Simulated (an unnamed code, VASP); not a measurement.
**Two plane-wave programs on HfCl5**

```
Hf Cl
1.0
     2.82644    1.63185    6.66614
    -2.82644    1.63185    6.66614
     0.00000   -3.26370    6.66614
Hf Cl
1 5
Cartesian
  0.0000 0.0000 9.9992
  0.0000 -1.6318 3.3331
  1.4132 0.8159 3.3331
  -1.4132 0.8159 3.3331
  0.0000 0.0000 7.6682
  0.0000 0.0000 12.3302
```

Alike in both runs: functional PBE; k mesh 3 × 3 × 3; occupations gaussian, width 0.1 eV; no spin polarisation.

The unnamed code relaxed the structure, and its values are those at the end. VASP's run is a single point on that final structure, the one shown.

```csv
,VASP,unnamed code
version,VASP 6.6.1,unnamed code
potentials or method,"VASP PAW PBE potentials, release 64 (Hf_pv, Cl)","scalar-relativistic, plane waves, PAW"
plane-wave cutoff (eV),520,420
valence electrons in the cell,45,61
```

VASP gave:

| Property | Result |
| --- | --- |
| gap on the k mesh at the Fermi level (eV) | none |
| pressure (GPa) | -0.3 |
| rms of the force components (eV/Å) | 0.037 |

**Question.** Which values does the unnamed code return?

**Answer.** gap on the k mesh at the Fermi level (eV): none; pressure (GPa): 0.1; rms of the force components (eV/Å): 0.004.

A gap of «none» marks a metal or a gap that the smearing closes. The functional is the same, so the differences come from potentials, cutoffs and numerics. VASP's potentials hold 45 valence electrons a cell and the unnamed code's 61, so a difference there can come from the potentials and not from the codes.

The k mesh is coarse, so the values compare programs but aren't converged. Spin-orbit coupling is off throughout.

Time and hardware:

- unnamed code: 121 s of wall time on 1 thread of an AMD EPYC (Zen 3), started by `dft run input.yaml --threads 1 --pin off --max-ram 2560MiB --backend cpu --events-out ev --progress --plain --runs-dir out`.

Each time is that of a single run on a shared host, so it is rough. The unnamed code's time covers its whole relaxation, of 15 steps. The unnamed code was a development build. These times show the scale of the cost.
